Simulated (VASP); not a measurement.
Here is a VASP 6.6.1 calculation.

File INCAR:

```
PREC = Accurate
ENCUT = 520
EDIFF = 1E-6
ISMEAR = 0
SIGMA = 0.01
LREAL = Auto
LASPH = True
NELM = 150
ALGO = Normal
ISIF = 2
LWAVE = False
LCHARG = False
ISPIN = 2
MAGMOM = 0 0.01 0 0 0 0.18 0 0 0 0.01 0 0 0 0 0 0 0 0.01 0 0 0 0.19 0 0 0 0 0 0 0 0 0 0 0 0 0 0 0.01 0 0 0 0.01 0 0 0 0 0 0 0 0.01 0 0 0 0.01 0 0 0 0.01 0 0 0 0 0 0 0.02 0 0 0 0.02 0 0 0.01 0.02 0 0 0 0 0 0 0 0.02 0 0 0 0.01 0 0 0.28 0 0 0 0.02 0 0 0 0 0 0 0 0.02 0 0 0 0.28 0 0 0 0.01 0 0 0 0 0 0 0 0 0 0 0 0.02 0 0 0 0.02 0 0 0
LORBIT = 11
NUPDOWN = 3.0
GGA = PE
NELECT = 505.0
NBANDS = 325
LUSENCCL = False
```

KPOINTS

```
Automatic mesh
0
Gamma
  1 1 1
  0.25 0.25 0.25
```

POSCAR

```
BN
1.0
    9.9533750500     -0.0000000029      0.0000000000
   -4.9766875225      8.6198756414      0.0000000000
    0.0000000000      0.0000000000     12.9909657500
B N
63 63
Direct
    0.0896084946      0.1645923660      0.1270843538
    0.1673106783      0.0862008034      0.3750103949
    0.0758949025      0.1651668507      0.6269399000
    0.1658546899      0.0820714071      0.8750164063
    0.0897364779      0.4144093544      0.1296868223
    0.1658710680      0.3352047316      0.3991291640
[... 118 lines left out ...]
    0.8325393493      0.9153518384      0.8753483229
    0.9092700419      0.8317852167      0.6246301720
```

Potentials or basis: VASP PAW PBE potentials, release 64 (B, N).

Launch:

```console
$ cat potpaw_PBE.64/B/POTCAR potpaw_PBE.64/N/POTCAR > POTCAR
$ mpirun -np 1 vasp_std > vasp.out
```

(1) Predict the largest force.

## Answers

(1) 0.106 eV/Å.

Caveat: the k points lie up to 0.36 Å⁻¹ apart; the cell carries a net charge on a neutralising background, which shifts energy and pressure; the moment is held away from its start; the total moment is fixed, so each spin has its own Fermi level and the state may be an excited one.

Timing: the PBE single point behind this (126 atoms in its input) took 9.9 min on one NVIDIA H100 GPU, with one MPI rank of AMD EPYC 7R13 (Zen 3). The host and GPU were shared, so the time is rough.
